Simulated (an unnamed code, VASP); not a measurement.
## Two plane-wave programs on YbB2

POSCAR

```
YbB2
1.0
    3.2196200000      0.0000000000      0.0000000000
   -1.6098100000      2.7882703700      0.0000000000
    0.0000000000      0.0000000000      3.6962779000
Yb B
1 2
Direct
    0.0000000000      0.0000000000      0.0000000000
    0.3333000000      0.6667000000      0.5000000000
    0.6666000000      0.3333000000      0.5000000000
```

Contents of INCAR.step1:

```
SYSTEM = YbB2
PREC = Accurate
ENCUT = 520
ISMEAR = -1
SIGMA = 0.1
LREAL = .FALSE.
LASPH = .TRUE.
NELM = 100
ISYM = 0
NBANDS = 22
GGA = PE
ALGO = Normal
EDIFF = 1E-4
LWAVE = .TRUE.
LCHARG = .FALSE.
```

Contents of INCAR.step2:

```
SYSTEM = YbB2
PREC = Accurate
ENCUT = 520
EDIFF = 1E-7
ISMEAR = -1
SIGMA = 0.1
LREAL = .FALSE.
LASPH = .TRUE.
NELM = 100
ALGO = Normal
ISIF = 2
LWAVE = .FALSE.
LCHARG = .FALSE.
METAGGA = R2SCAN
LMIXTAU = .TRUE.
ISYM = 0
NBANDS = 22
ISTART = 1
```

The input KPOINTS:

```
regular mesh
0
G
  6 6 5
  0 0 0
```

Input for the unnamed code:

```yaml
crystal:
  lattice:
    - [3.21962, 0.0, 0.0]
    - [-1.60981, 2.78827037, 0.0]
    - [0.0, 0.0, 3.6962779]
  atoms:
    - { symbol: Yb, position: [0.0, 0.0, 0.0] }
    - { symbol: B, position: [0.3333, 0.6667, 0.5] }
    - { symbol: B, position: [0.6666, 0.3333, 0.5] }
  symmetry: { detect: false }
kpoints:
  mp_grid: { grid: [6, 6, 5], shift: [0, 0, 0] }
magnetization:
  spin_polarized: false
scf:
  occupations: { method: fermi_dirac }
hamiltonian:
  pseudopotentials: { kind: paw }
  xc: r2scan
basis:
  ecutwfc: 500
output:
  forces: true
  stress: true
  eigenvalues: true
```

Alike in both runs: task single point; functional r2SCAN; k mesh 6 × 6 × 5; no spin polarisation.

```csv
,VASP,unnamed code
version,VASP 6.6.1,unnamed code
potentials or method,"VASP PAW PBE potentials, release 64 (Yb, B)",PAW plane waves
plane-wave cutoff (eV),520,500
occupations,"fermi-dirac, width 0.1 eV",fermi-dirac
valence electrons in the cell,30,30
```

|  | VASP | unnamed code | unnamed code less VASP |
| --- | --- | --- | --- |
| gap on the k mesh at the Fermi level (eV) | none | none | - |
| pressure (GPa) | 7.3 | 7.1 | -0.26 |
| traceless stress, the component that is largest in VASP (GPa) | 5.39 | 5.39 | +0.003 |

VASP's potentials were made for PBE, not for r2SCAN. A gap of «none» marks a metal or a gap that the smearing closes.

The k mesh is coarse, so the values compare programs but aren't converged. Spin-orbit coupling is off throughout.
